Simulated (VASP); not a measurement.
# Al2O3 (R-3c) in VASP: a series of runs

The runs below take Al2O3 through relaxation of shape and atoms at fixed volume, with PBE.

All numbers are computed with VASP 6.6.1; they aren't measurements. Logs are shortened: lines on timing, memory, paths and dates and some standing lists are left out, and cuts for length are marked.

## 1. The cell of the first run

It takes space group R-3c (No. 167, trigonal). The conventional cell has a = 4.712 Å, b = 4.712 Å, c = 12.846 Å, α = 90.00°, β = 90.00°, γ = 120.00°. Within 2.4 Å of Al (site symmetry 3) lie 6 O at 1.84 to 1.95 Å. O (site symmetry 2) has 4 Al at 1.84 to 1.95 Å within 2.4 Å.

## 2. Relaxation of shape and atoms at fixed volume, PBE (8.23 Å³/atom)

The input, INCAR:

```
SYSTEM = Al2O3
  PREC = Accurate
  ENCUT = 600
  EDIFF = 1E-7
  ISMEAR = 0
  SIGMA = 0.02
  LREAL = .FALSE.
  LASPH = .TRUE.
  NELM = 60
  ALGO = Normal
  ISIF = 4
  LWAVE = .FALSE.
  LCHARG = .FALSE.
  GGA = PE
  IBRION = 2
  NSW = 50
  EDIFFG = -0.01
```

The input, KPOINTS:

```
Automatic mesh
0
G
  6 6 6
  0 0 0
```

The input, POSCAR:

```
Al2O3
1.0
    2.3561875341      1.3603455071      4.2818700643
   -2.3561875341      1.3603455071      4.2818700643
    0.0000000000     -2.7206910142      4.2818700643
Al O
4 6
Direct
    0.3520993560      0.3520993560      0.3520993560
    0.1479006440      0.1479006440      0.1479006440
    0.6479006440      0.6479006440      0.6479006440
    0.8520993560      0.8520993560      0.8520993560
    0.5564351758      0.9435648242      0.2500000000
    0.2500000000      0.5564351758      0.9435648242
    0.9435648242      0.2500000000      0.5564351758
    0.4435648242      0.0564351758      0.7500000000
    0.7500000000      0.4435648242      0.0564351758
    0.0564351758      0.7500000000      0.4435648242
```

Potentials or basis: VASP PAW PBE potentials, release 64 (Al, O).

Command:

```sh
$ cat potpaw_PBE.64/Al/POTCAR potpaw_PBE.64/O/POTCAR > POTCAR
$ mpirun -np 1 vasp_std > vasp.out
```

OUTCAR:

```text
SYSTEM = Al2O3
   PREC = Accurate
   ENCUT = 600
   EDIFF = 1E-7
   ISMEAR = 0
   LREAL = .FALSE.
   LASPH = .TRUE.
   NELM = 60
   ISIF = 4
   GGA = PE
   IBRION = 2
   NSW = 50
   EDIFFG = -0.01

 ion  position               nearest neighbor table
   1  0.352  0.352  0.352-  10 1.84   8 1.84   9 1.84   5 1.95   7 1.95   6 1.95   2 2.62   3 2.76
                             3 2.76   3 2.76   2 3.19   2 3.19   2 3.19
   2  0.148  0.148  0.148-   9 1.84   8 1.84  10 1.84   5 1.95   7 1.95   6 1.95   1 2.62   4 2.76
                             4 2.76   4 2.76   1 3.19   1 3.19   1 3.19
   3  0.648  0.648  0.648-   7 1.84   5 1.84   6 1.84   8 1.95   9 1.95  10 1.95   4 2.62   1 2.76
                             1 2.76   1 2.76   4 3.19   4 3.19   4 3.19
   4  0.852  0.852  0.852-   6 1.84   5 1.84   7 1.84   8 1.95   9 1.95  10 1.95   3 2.62   2 2.76
                             2 2.76   2 2.76   3 3.19   3 3.19   3 3.19
   5  0.556  0.944  0.250-   3 1.84   4 1.84   1 1.95   2 1.95
   6  0.250  0.556  0.944-   4 1.84   3 1.84   1 1.95   2 1.95
   7  0.944  0.250  0.556-   3 1.84   4 1.84   1 1.95   2 1.95
   8  0.444  0.056  0.750-   1 1.84   2 1.84   3 1.95   4 1.95
   9  0.750  0.444  0.056-   2 1.84   1 1.84   3 1.95   4 1.95
  10  0.056  0.750  0.444-   1 1.84   2 1.84   3 1.95   4 1.95

  LATTYP: Found a trigonal (rhomboedric) cell.
 ALAT       =     5.0731223957
 COS(alpha) =     0.5685812434

  Lattice vectors:

 A1 = (   2.3561875341,   1.3603455071,   4.2818700643)
 A2 = (  -2.3561875341,   1.3603455071,   4.2818700643)
 A3 = (   0.0000000000,  -2.7206910142,   4.2818700643)

Analysis of symmetry for initial positions (statically):
=====================================================================
 Subroutine PRICEL returns:
 Original cell was already a primitive cell.

 Routine SETGRP: Setting up the symmetry group for a
 trigonal (rhombohedral) supercell.

 Subroutine GETGRP returns: Found 12 space group operations
 (whereof  6 operations were pure point group operations)
 out of a pool of 12 trial point group operations.

The static configuration has the point symmetry S_6 .
 The point group associated with its full space group is D_3d.

Analysis of symmetry for dynamics (positions and initial velocities):
=====================================================================
 Subroutine PRICEL returns:
 Original cell was already a primitive cell.

 Routine SETGRP: Setting up the symmetry group for a
 trigonal (rhombohedral) supercell.

 Subroutine GETGRP returns: Found 12 space group operations
 (whereof  6 operations were pure point group operations)
 out of a pool of 12 trial point group operations.

The dynamic configuration has the point symmetry S_6 .
 The point group associated with its full space group is D_3d.

 Subroutine INISYM returns: Found 12 space group operations
 (whereof  6 operations are pure point group operations),
 and found     1 'primitive' translations

----------------------------------------------------------------------------------------

                                     Primitive cell

  volume of cell :      82.3462

  direct lattice vectors                    reciprocal lattice vectors
     2.356187534  1.360345507  4.281870064     0.212207217  0.122517894  0.077847606
    -2.356187534  1.360345507  4.281870064    -0.212207217  0.122517894  0.077847606
     0.000000000 -2.720691014  4.281870064     0.000000000 -0.245035788  0.077847606

  length of vectors
     5.073122396  5.073122396  5.073122396     0.257104623  0.257104623  0.257104623

  position of ions in fractional coordinates (direct lattice)
     0.352099356  0.352099356  0.352099356
     0.147900644  0.147900644  0.147900644
[... 117 lines left out ...]
   LORBIT       =      0    0 simple, 1 ext, 2 COOP (PROOUT), +10 PAW based schemes
   GGA     = PE    functional components
   LHFCALC =     F    Hartree Fock is set to
   AEXX    =    0.0000 exact exchange contribution
   IVDW    =     0    specifies the selected vdW correction
   LEPSILON=     F    determine dielectric tensor
   LRPA    =     F    only Hartree local field effects (RPA)
 conjugate gradient relaxation of ions
 non-spin polarized calculation
 Gauss-broadening in eV      SIGMA  =   0.02
  energy-cutoff  :      600.00
  volume of cell :       82.35
 maximum number of plane-waves:      2766
 NGX is ok and might be reduce to    42

--------------------------------------- Ionic step        1  -------------------------------------------

 number of electron      48.0000002 magnetization

 Free energy of the ion-electron system (eV)
  ---------------------------------------------------
  ext. energy  EPLUGINS =         0.00000000
  ---------------------------------------------------
  free energy    TOTEN  =       -74.57788833 eV

  energy without entropy =      -74.57788833  energy(sigma->0) =      -74.57788833

------------------------ aborting loop because EDIFF is reached ----------------------------------------

  FORCE on cell =-STRESS in cart. coord.  units (eV):
  Direction    XX          YY          ZZ          XY          YZ          ZX
  --------------------------------------------------------------------------------------
  -------------------------------------------------------------------------------------
  Total        8.1784673      8.1784673      7.8466745      0.0000000      0.0000000      0.0000000
  in kB      159.1251000    159.1251000    152.6695433      0.0000000      0.0000000      0.0000000
  external PRESSURE =     156.9732478 kB  Pullay stress =       0.0000000 kB

 VOLUME and BASIS-vectors are now :
 -----------------------------------------------------------------------------
  energy-cutoff  :      600.00
  volume of cell :       82.35
      direct lattice vectors                 reciprocal lattice vectors
     2.356187534  1.360345507  4.281870064     0.212207217  0.122517894  0.077847606
    -2.356187534  1.360345507  4.281870064    -0.212207217  0.122517894  0.077847606
     0.000000000 -2.720691014  4.281870064     0.000000000 -0.245035788  0.077847606

 POSITION                                       TOTAL-FORCE (eV/Angst)
 -----------------------------------------------------------------------------------
      0.00000      0.00000      4.52293        -0.000000     -0.000000     -0.015011
      0.00000      0.00000      1.89987        -0.000000     -0.000000      0.015011
      0.00000      0.00000      8.32268        -0.000000     -0.000000      0.015011
      0.00000      0.00000     10.94574        -0.000000     -0.000000     -0.015011
     -0.91215      1.36035      7.49327         0.033385     -0.000000      0.000000
     -0.72202     -1.47012      7.49327        -0.016693      0.028913      0.000000
      1.63417      0.10977      7.49327        -0.016693     -0.028913      0.000000
      0.91215     -1.36035      5.35234        -0.033385     -0.000000      0.000000
      0.72202      1.47012      5.35234         0.016693     -0.028913      0.000000
     -1.63417     -0.10977      5.35234         0.016693      0.028913      0.000000
 -----------------------------------------------------------------------------------
    total drift:                                0.000000     -0.000000     -0.000000

  FREE ENERGIE OF THE ION-ELECTRON SYSTEM (eV)
  ---------------------------------------------------
  free  energy   TOTEN  =       -74.5778883335 eV

  energy  without entropy=      -74.5778883335  energy(sigma->0) =      -74.57788833

--------------------------------------- Ionic step        2  -------------------------------------------

 number of electron      48.0000002 magnetization

 Free energy of the ion-electron system (eV)
  ---------------------------------------------------
  ext. energy  EPLUGINS =         0.00000000
  ---------------------------------------------------
  free energy    TOTEN  =       -74.57816488 eV

  energy without entropy =      -74.57816488  energy(sigma->0) =      -74.57816488

 E-fermi :   6.6854     XC(G=0): -11.8440

 val. band max:        6.5282292743   @ k =   0.0000   0.0000   0.0000
 cond. band min:      13.1304929933   @ k =   0.0000   0.0000   0.0000
 fundamental gap:      6.6022637190
 Fermi energy:         6.6854481582

 k-point     1 :       0.0000    0.0000    0.0000
  band No.  band energies     occupation
      1     -12.9869      2.00000
      2     -10.5137      2.00000
      3     -10.2338      2.00000
      4     -10.2338      2.00000
      5      -9.9047      2.00000
      6      -9.9047      2.00000
[... 781 lines left out ...]
     29      17.3630      0.00000
     30      17.9586      0.00000

 [... further k-points ...]

------------------------ aborting loop because EDIFF is reached ----------------------------------------

  FORCE on cell =-STRESS in cart. coord.  units (eV):
  Direction    XX          YY          ZZ          XY          YZ          ZX
  --------------------------------------------------------------------------------------
  -------------------------------------------------------------------------------------
  Total        8.0142956      8.0142956      8.0987383      0.0000000      0.0000000      0.0000000
  in kB      155.9308788    155.9308788    157.5738446      0.0000000      0.0000000      0.0000000
  external PRESSURE =     156.4785340 kB  Pullay stress =       0.0000000 kB

 VOLUME and BASIS-vectors are now :
 -----------------------------------------------------------------------------
  energy-cutoff  :      600.00
  volume of cell :       82.35
      direct lattice vectors                 reciprocal lattice vectors
     2.357445354  1.361071710  4.277302080     0.212093994  0.122452524  0.077930744
    -2.357445354  1.361071710  4.277302080    -0.212093994  0.122452524  0.077930744
     0.000000000 -2.722143420  4.277302080     0.000000000 -0.244905049  0.077930744

 POSITION                                       TOTAL-FORCE (eV/Angst)
 -----------------------------------------------------------------------------------
      0.00000      0.00000      4.51738        -0.000000      0.000000      0.002841
      0.00000      0.00000      1.89857        -0.000000      0.000000     -0.002841
      0.00000      0.00000      8.31452        -0.000000      0.000000     -0.002841
      0.00000      0.00000     10.93334        -0.000000      0.000000      0.002841
     -0.91103      1.36107      7.48528        -0.007434      0.000000     -0.000000
     -0.72321     -1.46951      7.48528         0.003717     -0.006438     -0.000000
      1.63424      0.10844      7.48528         0.003717      0.006438     -0.000000
      0.91103     -1.36107      5.34663         0.007434     -0.000000     -0.000000
      0.72321      1.46951      5.34663        -0.003717      0.006438     -0.000000
     -1.63424     -0.10844      5.34663        -0.003717     -0.006438     -0.000000
 -----------------------------------------------------------------------------------
    total drift:                                0.000000      0.000000     -0.000000

  FREE ENERGIE OF THE ION-ELECTRON SYSTEM (eV)
  ---------------------------------------------------
  free  energy   TOTEN  =       -74.5781648810 eV

  energy  without entropy=      -74.5781648810  energy(sigma->0) =      -74.57816488

 reached required accuracy - stopping structural energy minimisation
```

It took 82 s on 1 thread of Intel Xeon 6975P-C (Granite Rapids), shared host; peak memory 0.29 GiB.

Results:

* Free energy: -74.5782 eV
* Energy gained by relaxing: 0.0 meV/atom
* Ionic steps: 2
* Pressure after relaxing: 15.6 GPa
* Largest force after relaxing: 0.007 eV/Å
* Band gap on the k mesh: 6.60 eV

Forces on the atoms (eV/Å):
```
Al   0.000  0.000  0.003
Al   0.000  0.000 -0.003
Al   0.000  0.000 -0.003
Al   0.000  0.000  0.003
O   -0.007  0.000  0.000
O    0.004 -0.006  0.000
O    0.004  0.006  0.000
O    0.007  0.000  0.000
O   -0.004  0.006  0.000
O   -0.004 -0.006  0.000
```

Stress tensor (GPa, compression positive):
```
15.59  0.00  0.00
 0.00 15.59  0.00
 0.00  0.00 15.76
```

Step by step:
| step | energy change (eV) | largest force (eV/Å) | pressure (GPa) | volume (Å³) |
| --- | --- | --- | --- | --- |
| 1 | 0.0000 | 0.0334 | 15.70 | 82.35 |
| 2 | -0.0003 | 0.0074 | 15.65 | 82.35 |

Final structure:
```xyz
10
Lattice="2.3574 1.3611 4.2773 -2.3574 1.3611 4.2773 0.0000 -2.7221 4.2773" Properties=species:S:1:pos:R:3 pbc="T T T"
Al    0.0000    0.0000    4.5174
Al    0.0000    0.0000    1.8986
Al    0.0000    0.0000    8.3145
Al    0.0000    0.0000   10.9333
O    -0.9110    1.3611    7.4853
O    -0.7232   -1.4695    7.4853
O     1.6342    0.1084    7.4853
O     0.9110   -1.3611    5.3466
O     0.7232    1.4695    5.3466
O    -1.6342   -0.1084    5.3466
```

Levels at points of the mesh, in eV from the valence-band top:
```tsv
k point	band 20	band 21	band 22	band 23	band 24	band 25	band 26	band 27	band 28	band 29
(0.00, 0.00, 0.00)	-0.56	-0.56	-0.08	-0.08	0.00	6.60	9.34	11.14	11.82	11.82
(0.50, 0.00, 0.00)	-1.39	-0.98	-0.98	-0.31	-0.31	9.76	9.76	10.00	10.00	11.95
(0.50, 0.50, 0.00)	-1.36	-1.10	-0.98	-0.80	-0.29	9.74	10.11	10.24	10.69	11.42
(0.50, 0.50, 0.50)	-2.11	-0.44	-0.44	-0.44	-0.44	8.99	8.99	11.35	11.35	12.90
```

A k mesh can miss the band edges.

## 3. Relaxation of shape and atoms at fixed volume, PBE (8.50 Å³/atom)

This run uses another cell than the first one, of 8.50 Å³/atom.

The input, INCAR:

```
SYSTEM = Al2O3
  ALGO = Normal
  EDIFF = 1E-6
  EDIFFG = -0.01
  ENCUT = 600
  GGA = PE
  IBRION = 2
  ISIF = 4
  ISMEAR = 0
  LASPH = .TRUE.
  LCHARG = .FALSE.
  LREAL = .FALSE.
  LWAVE = .FALSE.
  NELM = 100
  NSW = 50
  PREC = Accurate
  SIGMA = 0.02
```

The input, KPOINTS:

```
k-points
0
G
  6 6 6
  0 0 0
```

The input, POSCAR:

```
Al2O3
1.0
    2.3800666313      1.3741321102      4.3303085422
   -2.3800666313      1.3741321102      4.3303085422
    0.0000000000     -2.7482642205      4.3303085422
Al O
4 6
Direct
    0.3521453522      0.3521453522      0.3521453522
    0.1478546478      0.1478546478      0.1478546478
    0.6478546478      0.6478546478      0.6478546478
    0.8521453522      0.8521453522      0.8521453522
    0.5561715154      0.9438284846      0.2500000000
    0.2500000000      0.5561715154      0.9438284846
    0.9438284846      0.2500000000      0.5561715154
    0.4438284846      0.0561715154      0.7500000000
    0.7500000000      0.4438284846      0.0561715154
    0.0561715154      0.7500000000      0.4438284846
```

Potentials or basis: VASP PAW PBE potentials, release 64 (Al, O).

Command:

```sh
$ cat potpaw_PBE.64/Al/POTCAR potpaw_PBE.64/O/POTCAR > POTCAR
$ mpirun -np 1 vasp_std > vasp.out
```

OUTCAR:

```text
SYSTEM = Al2O3
   EDIFF = 1E-6
   EDIFFG = -0.01
   ENCUT = 600
   GGA = PE
   IBRION = 2
   ISIF = 4
   ISMEAR = 0
   LASPH = .TRUE.
   LREAL = .FALSE.
   NELM = 100
   NSW = 50
   PREC = Accurate

 ion  position               nearest neighbor table
   1  0.352  0.352  0.352-   9 1.86   8 1.86  10 1.86   7 1.97   6 1.97   5 1.97   2 2.65   3 2.79
                             3 2.79   3 2.79   2 3.22   2 3.22   2 3.22
   2  0.148  0.148  0.148-  10 1.86   8 1.86   9 1.86   6 1.97   7 1.97   5 1.97   1 2.65   4 2.79
                             4 2.79   4 2.79   1 3.22   1 3.22   1 3.22
   3  0.648  0.648  0.648-   6 1.86   5 1.86   7 1.86  10 1.97   9 1.97   8 1.97   4 2.65   1 2.79
[... 1080 lines left out ...]
 -----------------------------------------------------------------------------
  energy-cutoff  :      600.00
  volume of cell :       84.97
      direct lattice vectors                 reciprocal lattice vectors
     2.381263330  1.374823025  4.325957261     0.209972578  0.121227724  0.077054236
    -2.381263330  1.374823025  4.325957261    -0.209972578  0.121227724  0.077054236
     0.000000000 -2.749646049  4.325957261     0.000000000 -0.242455449  0.077054236

 POSITION                                       TOTAL-FORCE (eV/Angst)
 -----------------------------------------------------------------------------------
      0.00000     -0.00000      4.56952         0.000000     -0.000000      0.002838
      0.00000     -0.00000      1.91942         0.000000      0.000000     -0.002838
      0.00000     -0.00000      8.40835         0.000000      0.000000     -0.002838
      0.00000     -0.00000     11.05845         0.000000     -0.000000      0.002838
     -0.92167      1.37482      7.57043        -0.005785      0.000000      0.000000
     -0.72980     -1.48560      7.57043         0.002893     -0.005010      0.000000
      1.65147      0.11078      7.57043         0.002893      0.005010     -0.000000
      0.92167     -1.37482      5.40745         0.005785      0.000000     -0.000000
      0.72980      1.48560      5.40745        -0.002893      0.005010     -0.000000
     -1.65147     -0.11078      5.40745        -0.002893     -0.005010      0.000000
 -----------------------------------------------------------------------------------
    total drift:                               -0.000000     -0.000000      0.000000

  FREE ENERGIE OF THE ION-ELECTRON SYSTEM (eV)
  ---------------------------------------------------
  free  energy   TOTEN  =       -74.7715246569 eV

  energy  without entropy=      -74.7715246569  energy(sigma->0) =      -74.77152466

 reached required accuracy - stopping structural energy minimisation
```

CONTCAR:

```text
Al2O3
   1.00000000000000
     2.3812633300630104    1.3748230245509996    4.3259572613606965
    -2.3812633300630104    1.3748230245509996    4.3259572613606965
     0.0000000000000000   -2.7496460492037431    4.3259572613612338
  Al              O
     4     6
Direct
     0.3521007979297798    0.3521007979297798    0.3521007979297798
     0.1478992020702202    0.1478992020702202    0.1478992020702202
     0.6478992020702201    0.6478992020702201    0.6478992020702201
     0.8521007979297799    0.8521007979297799    0.8521007979297799
     0.5564749260669950    0.9435250739330050    0.2500000000000000
     0.2500000000000000    0.5564749260669950    0.9435250739330050
     0.9435250739330050    0.2500000000000000    0.5564749260669950
     0.4435250739330050    0.0564749260669950    0.7500000000000000
     0.7500000000000000    0.4435250739330050    0.0564749260669950
     0.0564749260669950    0.7500000000000000    0.4435250739330050

  0.00000000E+00  0.00000000E+00  0.00000000E+00
  0.00000000E+00  0.00000000E+00  0.00000000E+00
  0.00000000E+00  0.00000000E+00  0.00000000E+00
  0.00000000E+00  0.00000000E+00  0.00000000E+00
  0.00000000E+00  0.00000000E+00  0.00000000E+00
  0.00000000E+00  0.00000000E+00  0.00000000E+00
  0.00000000E+00  0.00000000E+00  0.00000000E+00
  0.00000000E+00  0.00000000E+00  0.00000000E+00
  0.00000000E+00  0.00000000E+00  0.00000000E+00
  0.00000000E+00  0.00000000E+00  0.00000000E+00
```

Run time: 82 s. Hardware: 1 thread of Intel Xeon 6975P-C (Granite Rapids), shared host; peak memory 0.29 GiB.

Results:

| Item | Value |
| --- | --- |
| Free energy | -74.7715 eV |
| Energy gained by relaxing | 0.0 meV/atom |
| Ionic steps | 2 |
| Pressure after relaxing | 7.0 GPa |
| Largest force after relaxing | 0.006 eV/Å |
| Band gap on the k mesh | 6.21 eV |

Forces in eV/Å, atoms in the order of the input:
```
Al   0.000  0.000  0.003
Al   0.000  0.000 -0.003
Al   0.000  0.000 -0.003
Al   0.000  0.000  0.003
O   -0.006  0.000  0.000
O    0.003 -0.005  0.000
O    0.003  0.005  0.000
O    0.006  0.000  0.000
O   -0.003  0.005  0.000
O   -0.003 -0.005  0.000
```

Stress tensor (GPa, compression positive):
```
6.93 0.00 0.00
0.00 6.93 0.00
0.00 0.00 7.05
```

Step by step:
```
step  energy change (eV)  largest force (eV/Å)  pressure (GPa)  volume (Å³)
   1              0.0000                0.0299            7.01        84.97
   2             -0.0002                0.0058            6.97        84.97
```

Final structure:
```
Al O
1.0
     2.38126    1.37482    4.32596
    -2.38126    1.37482    4.32596
     0.00000   -2.74965    4.32596
Al O
4 6
Direct
  0.35210 0.35210 0.35210
  0.14790 0.14790 0.14790
  0.64790 0.64790 0.64790
  0.85210 0.85210 0.85210
  0.55648 0.94352 0.25000
  0.25000 0.55648 0.94353
  0.94353 0.25000 0.55647
  0.44353 0.05647 0.75000
  0.75000 0.44353 0.05647
  0.05647 0.75000 0.44353
```

(Continued in part 2 of 2.)
